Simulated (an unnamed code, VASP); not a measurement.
# One calculation of Ba, two programs

File INCAR:

```
ALGO = Normal
EDIFF = 1E-7
ENCUT = 520
GGA = PE
ISIF = 2
ISMEAR = 0
LASPH = True
LCHARG = False
LREAL = False
LWAVE = False
NBANDS = 11
NELM = 60
PREC = Accurate
SIGMA = 0.15
```

KPOINTS

```
k-points
0
Gamma
  14 14 14
```

POSCAR

```
Ba
1.0
   -2.5375000000      2.5375000000      2.5375000000
    2.5375000000     -2.5375000000      2.5375000000
    2.5375000000      2.5375000000     -2.5375000000
Ba
1
Direct
    0.0000000000      0.0000000000      0.0000000000
```

Input for the unnamed code:

```yaml
crystal:
  lattice:
    - [-2.5375, 2.5375, 2.5375]
    - [2.5375, -2.5375, 2.5375]
    - [2.5375, 2.5375, -2.5375]
  atoms:
    - { symbol: Ba, position: [0.0, 0.0, 0.0] }
basis:
  ecutwfc: 420
kpoints:
  mp_grid: { grid: [14, 14, 14] }
hamiltonian:
  xc: pbe
scf:
  occupations: { method: gaussian, width: 0.15 }
output:
  forces: true
  stress: true
  eigenvalues: true
```

Change from the starting cell: strain +0.015 along x and y, +0.015 along z, atoms carried along.

Alike in both runs: task single point; functional PBE; k mesh 14 × 14 × 14; occupations gaussian, width 0.15 eV; no spin polarisation.

|  | VASP | unnamed code |
| --- | --- | --- |
| version | VASP 6.6.1 | unnamed code |
| potentials or method | VASP PAW PBE potentials, release 64 (Ba_sv) | scalar-relativistic, plane waves, PAW |
| plane-wave cutoff (eV) | 520 | 420 |
| valence electrons in the cell | 10 | 10 |

|  | VASP | unnamed code | unnamed code less VASP |
| --- | --- | --- | --- |
| gap on the k mesh at the Fermi level (eV) | none | none | - |
| pressure (GPa) | -0.2 | -0.3 | -0.04 |

A gap of «none» marks a metal or a gap that the smearing closes. With one functional, cell and mesh, what is left measures potentials, basis and numerics.

Spin-orbit coupling is off throughout.

Run times:

|  | unnamed code | VASP |
| --- | --- | --- |
| wall time | 4.2 s | not given |
| run on | 1 thread | 1 core |
| processor | virtual AMD Turin (Zen 5) | AMD EPYC 9R45 (Zen 5) |
| launch command | `dft run input.yaml --threads 1 --pin off --max-ram 2560MiB --backend cpu --events-out ev --progress --plain --runs-dir out` | `mpirun -np 1 vasp_std > vasp.out` |

Each run was timed once on a shared host, so it is rough. A time includes anything else that the run computed. The unnamed code was a development build.
